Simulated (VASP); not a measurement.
# Ga (C2) in VASP: single point with PBEsol

Aim: the single point of Ga with PBEsol.

Program: VASP 6.6.1. These are calculated values, not measurements. Logs are shortened: lines on timing, memory, paths and dates and some standing lists are left out, and cuts for length are marked.

## 1. The cell of the first run

The structure is monoclinic, space group C2 (No. 5). The conventional cell has a = 4.749 Å, b = 7.906 Å, c = 4.581 Å, α = 90.00°, β = 90.29°, γ = 90.00°. Within 3.4 Å of Ga (site symmetry 1) lie 7 Ga at 2.56 to 2.88 Å. Within 3.4 Å of Ga (site symmetry 1) lie 7 Ga at 2.56 to 3.10 Å.

## 2. Single point, PBEsol (strained and its atoms moved)

File INCAR:

```
SYSTEM = Ga
PREC = Accurate
ENCUT = 520
EDIFF = 1E-6
ISMEAR = 0
SIGMA = 0.1
LREAL = .FALSE.
LASPH = .TRUE.
NELM = 60
ALGO = Fast
ISIF = 2
LWAVE = .FALSE.
LCHARG = .TRUE.
GGA = PS
LELF = .TRUE.
LVHAR = .TRUE.
NBANDS = 34
```

File KPOINTS:

```
Automatic mesh
0
G
  10 10 8
  0 0 0
```

File POSCAR:

```
Ga
1.0
    3.9528402653     -2.3746046513     -0.0060027042
    3.9528402653      2.3746046513      0.0060027042
    0.0000000000      0.0115796953      4.5806222673
Ga
4
Direct
    1.0244741655      0.3161661804      0.2539106811
    0.3161661804      1.0244741655      0.7460893189
    0.0079835426      0.6513761115      0.7172412679
    0.6513761115      0.0079835426      0.2827587321
```

Potentials or basis: VASP PAW PBE potentials, release 64 (Ga_d).

Command:

```
$ cat potpaw_PBE.64/Ga_d/POTCAR > POTCAR
$ mpirun -np 1 vasp_std > vasp.out
```

OUTCAR:

```text
SYSTEM = Ga
   PREC = Accurate
   ENCUT = 520
   EDIFF = 1E-6
   ISMEAR = 0
   LREAL = .FALSE.
   LASPH = .TRUE.
   NELM = 60
   ISIF = 2
   GGA = PS

 ion  position               nearest neighbor table
   1  0.024  0.316  0.254-   4 2.56   3 2.61   2 2.64   4 2.70   2 2.71   4 2.83   3 2.88
   2  0.316  0.024  0.746-   3 2.56   4 2.61   1 2.64   3 2.70   1 2.71   3 2.83   4 2.88
   3  0.008  0.651  0.717-   2 2.56   4 2.61   1 2.61   2 2.70   2 2.83   1 2.88
   4  0.651  0.008  0.283-   1 2.56   3 2.61   2 2.61   1 2.70   1 2.83   2 2.88

  LATTYP: Found a base centered monoclinic cell.
 ALAT       =     4.7492244767
 B/A-ratio  =     1.6646255761
 C/A-ratio  =     0.9645020837
 COS(beta)  =    -0.0050558172

  Lattice vectors:

 A1 = (  -3.9528402653,  -2.3746046513,  -0.0060027042)
 A2 = (   3.9528402653,  -2.3746046513,  -0.0060027042)
 A3 = (   0.0000000000,   0.0115796953,   4.5806222673)

Analysis of symmetry for initial positions (statically):
=====================================================================
 Subroutine PRICEL returns:
 Original cell was already a primitive cell.

 Routine SETGRP: Setting up the symmetry group for a
 base centered monoclinic supercell.

 Subroutine GETGRP returns: Found  2 space group operations
 (whereof  2 operations were pure point group operations)
 out of a pool of  4 trial point group operations.

The static configuration has the point symmetry C_2 .

Analysis of symmetry for dynamics (positions and initial velocities):
=====================================================================
 Subroutine PRICEL returns:
 Original cell was already a primitive cell.

 Routine SETGRP: Setting up the symmetry group for a
 base centered monoclinic supercell.

 Subroutine GETGRP returns: Found  2 space group operations
 (whereof  2 operations were pure point group operations)
 out of a pool of  4 trial point group operations.

The dynamic configuration has the point symmetry C_2 .

 Subroutine INISYM returns: Found  2 space group operations
 (whereof  2 operations are pure point group operations),
 and found     1 'primitive' translations

----------------------------------------------------------------------------------------

                                     Primitive cell

  volume of cell :      85.9909

  direct lattice vectors                    reciprocal lattice vectors
     3.952840265 -2.374604651 -0.006002704     0.126491324 -0.210562712  0.000532297
     3.952840265  2.374604651  0.006002704     0.126491324  0.210562712 -0.000532297
     0.000000000  0.011579695  4.580622267     0.000000000 -0.000551866  0.218312345

  length of vectors
     4.611261156  4.611261156  4.580636904     0.245635897  0.245635897  0.218313043

  position of ions in fractional coordinates (direct lattice)
     0.024474166  0.316166180  0.253910681
     0.316166180  0.024474166  0.746089319
     0.007983543  0.651376111  0.717241268
     0.651376111  0.007983543  0.282758732

  ion indices of the primitive-cell ions
   primitive index   ion index
                 1           1
                 2           2
                 3           3
                 4           4

----------------------------------------------------------------------------------------

 KPOINTS: Automatic mesh

Automatic generation of k-mesh.
 Grid dimensions read from file:
 generate k-points for:   10   10    8

 Generating k-lattice:

  Cartesian coordinates                     Fractional coordinates (reciprocal lattice)
     0.012649132 -0.021056271  0.000053230     0.100000000  0.000000000 -0.000000000
     0.012649132  0.021056271 -0.000053230     0.000000000  0.100000000  0.000000000
     0.000000000 -0.000068983  0.027289043    -0.000000000  0.000000000  0.125000000

  Length of vectors
     0.024563590  0.024563590  0.027289130

  Shift w.r.t. Gamma in fractional coordinates (k-lattice)
     0.000000000  0.000000000  0.000000000

 Subroutine IBZKPT returns following result:
 ===========================================

 Found    227 irreducible k-points:

 Following reciprocal coordinates:
            Coordinates               Weight
  0.000000  0.000000  0.000000      1.000000
  0.100000 -0.000000  0.000000      4.000000
  0.200000 -0.000000  0.000000      4.000000
  0.300000 -0.000000  0.000000      4.000000
  0.400000  0.000000  0.000000      4.000000
  0.500000 -0.000000  0.000000      2.000000
[... 16 lines left out ...]
  0.300000  0.300000  0.000000      2.000000
  0.400000  0.300000  0.000000      4.000000
 [... further k-points ...]
   k-points           NKPTS =    227   k-points in BZ     NKDIM =    227   number of bands    NBANDS=     34
   number of dos      NEDOS =    301   number of ions     NIONS =      4
   total plane-waves  NPLWV =  46656
   dimension x,y,z NGX =    36 NGY =   36 NGZ =   36
   dimension x,y,z NGXF=    72 NGYF=   72 NGZF=   72
   ions per type =               4
   NGX,Y,Z   is equivalent  to a cutoff of  12.98, 12.98, 13.07 a.u.
   NGXF,Y,Z  is equivalent  to a cutoff of  25.96, 25.96, 26.13 a.u.
 SYSTEM =  Ga
   PREC   = accura    normal or accurate (medium, high low for compatibility)
   ISTART =      0    job   : 0-new  1-cont  2-samecut
   ICHARG =      2    charge: 1-file 2-atom 10-const
   ISPIN  =      1    spin polarized calculation?
   LNONCOLLINEAR =      F non collinear calculations
   LSORBIT =      F    spin-orbit coupling
   LASPH  =      T    aspherical Exc in radial PAW
   ENCUT  =  520.0 eV  38.22 Ry    6.18 a.u.   8.57  8.57  8.52*2*pi/ulx,y,z
   NELM   =     60;   NELMIN=  2; NELMDL= -5     # of ELM steps
   EDIFF  = 0.1E-05   stopping-criterion for ELM
   LREAL  =      F    real-space projection
   EDIFFG = 0.1E-04   stopping-criterion for IOM
   NSW    =      0    number of steps for IOM
   IBRION =     -1    ionic relax: 0-MD 1-quasi-New 2-CG
   NFREE  =      0    steps in history (QN), initial steepest desc. (CG)
   ISIF   =      2    stress and relaxation
   ISYM   =      2    0-nonsym 1-usesym 2-fastsym
   POTIM  = 0.5000    time-step for ionic-motion
   TEBEG  =    0.0;   TEEND  =   0.0 temperature during run
   PSTRESS=    0.0 pullay stress
   NELECT =      52.0000    total number of electrons
   NUPDOWN=      -1.0000    fix difference up-down
   EMIN   =  10.00;   EMAX   =-10.00  energy-range for DOS
   EFERMI =   0.00;   METHOD = LEGACY
   ISMEAR =     0;   SIGMA  =   0.10  broadening in eV -4-tet -1-fermi 0-gaus
   EFERMI_NEDOS =   21; number of points for ismear=-14 and -15
   IALGO  =     68    algorithm
   IMIX   =      4    mixing-type and parameters
     AMIX     =   0.40;   BMIX     =  1.00
     AMIX_MAG =   1.60;   BMIX_MAG =  1.00
  volume/ion in A,a.u.               =      21.50       145.07
  Fermi-wavevector in a.u.,A,eV,Ry     =   1.384390  2.616118 26.076059  1.916536
  Thomas-Fermi vector in A             =   2.508899
   LORBIT       =      0    0 simple, 1 ext, 2 COOP (PROOUT), +10 PAW based schemes
   GGA     = PS    functional components
   LHFCALC =     F    Hartree Fock is set to
   AEXX    =    0.0000 exact exchange contribution
   IVDW    =     0    specifies the selected vdW correction
   LEPSILON=     F    determine dielectric tensor
   LRPA    =     F    only Hartree local field effects (RPA)
 non-spin polarized calculation
 RMM-DIIS sequential band-by-band and
 Gauss-broadening in eV      SIGMA  =   0.10
  energy-cutoff  :      520.00
  volume of cell :       85.99
 maximum number of plane-waves:      2333
 NGX is ok and might be reduce to    36

 number of electron      52.0000001 magnetization

 Free energy of the ion-electron system (eV)
  ---------------------------------------------------
  ext. energy  EPLUGINS =         0.00000000
  ---------------------------------------------------
  free energy    TOTEN  =       -12.96293433 eV

  energy without entropy =      -12.95661327  energy(sigma->0) =      -12.95977380

 E-fermi :   4.0528     XC(G=0): -10.2554

 val. band max:        4.0521482211   @ k =  -0.2000  -0.0000   0.1250
 cond. band min:       4.0551753805   @ k =   0.4000   0.5000   0.1250
 fundamental gap:      0.0030271594
 Fermi energy:         4.0527561652

 k-point     1 :       0.0000    0.0000    0.0000
  band No.  band energies     occupation
      1     -11.0364      2.00000
      2     -10.9865      2.00000
      3     -10.9839      2.00000
      4     -10.9088      2.00000
      5     -10.8916      2.00000
      6     -10.8823      2.00000
[... 26 lines left out ...]
     33       9.6942      0.00000
     34      10.4024      0.00000

 k-point     2 :       0.1000   -0.0000    0.0000
  band No.  band energies     occupation
      1     -11.0320      2.00000
      2     -10.9944      2.00000
      3     -10.9808      2.00000
      4     -10.9186      2.00000
      5     -10.9100      2.00000
      6     -10.8684      2.00000
[... 26 lines left out ...]
     33      10.0348      0.00000
     34      10.4455      0.00000

 k-point     3 :       0.2000   -0.0000    0.0000
  band No.  band energies     occupation
      1     -11.0199      2.00000
      2     -11.0086      2.00000
      3     -10.9819      2.00000
      4     -10.9409      2.00000
      5     -10.9243      2.00000
      6     -10.8674      2.00000
[... 26 lines left out ...]
     33      10.1764      0.00000
     34      11.1364      0.00000
[... 704 lines left out ...]
 k-point    23 :       0.3000    0.3000    0.0000
  band No.  band energies     occupation
      1     -11.0419      2.00000
      2     -10.9848      2.00000
      3     -10.9694      2.00000
      4     -10.9595      2.00000
      5     -10.9149      2.00000
      6     -10.9081      2.00000
[... 26 lines left out ...]
     33       9.2401      0.00000
     34      10.9257      0.00000

 k-point    24 :       0.4000    0.3000    0.0000
  band No.  band energies     occupation
      1     -11.0411      2.00000
      2     -10.9911      2.00000
      3     -10.9782      2.00000
      4     -10.9653      2.00000
      5     -10.9227      2.00000
      6     -10.8991      2.00000
[... 26 lines left out ...]
     33      10.1824      0.00000
     34      11.3910      0.00000

 [... further k-points ...]

------------------------ aborting loop because EDIFF is reached ----------------------------------------

  FORCE on cell =-STRESS in cart. coord.  units (eV):
  Direction    XX          YY          ZZ          XY          YZ          ZX
  --------------------------------------------------------------------------------------
  -------------------------------------------------------------------------------------
  Total       -2.8559939     -0.1256087      0.3374338      0.0000000     -0.4421618      0.0000000
  in kB      -53.2127340     -2.3403350      6.2870493      0.0000000     -8.2383368      0.0000000
  external PRESSURE =     -16.4220066 kB  Pullay stress =       0.0000000 kB

 VOLUME and BASIS-vectors are now :
 -----------------------------------------------------------------------------
  energy-cutoff  :      520.00
  volume of cell :       85.99
      direct lattice vectors                 reciprocal lattice vectors
     3.952840265 -2.374604651 -0.006002704     0.126491324 -0.210562712  0.000532297
     3.952840265  2.374604651  0.006002704     0.126491324  0.210562712 -0.000532297
     0.000000000  0.011579695  4.580622267     0.000000000 -0.000551866  0.218312345

 POSITION                                       TOTAL-FORCE (eV/Angst)
 -----------------------------------------------------------------------------------
      1.34650      0.69559      1.16482        -0.748788      0.596805     -0.653278
      1.34650     -0.68401      3.41580        -0.748788     -0.596805      0.653278
      2.60634      1.53611      3.28927         0.748788      0.562235      0.695276
      2.60634     -1.52453      1.29135         0.748788     -0.562235     -0.695276
 -----------------------------------------------------------------------------------
    total drift:                                0.001024      0.000000     -0.000000

  FREE ENERGIE OF THE ION-ELECTRON SYSTEM (eV)
  ---------------------------------------------------
  free  energy   TOTEN  =       -12.9629343293 eV

  energy  without entropy=      -12.9566132700  energy(sigma->0) =      -12.95977380
```

It took 8.8 min on 1 thread of AMD EPYC 9755, shared host; peak memory 0.51 GiB.

What came out:

- Free energy: -12.9629 eV
- Pressure: -1.6 GPa
- Largest force: 1.166 eV/Å
- Band gap on the k mesh: zero (bands 26 and 27 overlap by 0.55 eV)

Forces on the atoms (eV/Å):
```
Ga  -0.749  0.597 -0.653
Ga  -0.749 -0.597  0.653
Ga   0.749  0.562  0.695
Ga   0.749 -0.562 -0.695
```

Stress tensor (GPa, compression positive):
```
-5.32  0.00  0.00
 0.00 -0.23 -0.82
 0.00 -0.82  0.63
```

Caveat: the cell differs from its parent crystal (strained and its atoms moved); the stress differs along the axes, from -5 to 1 GPa; the PAW data sets were made with another functional, which shifts forces and pressure a little.
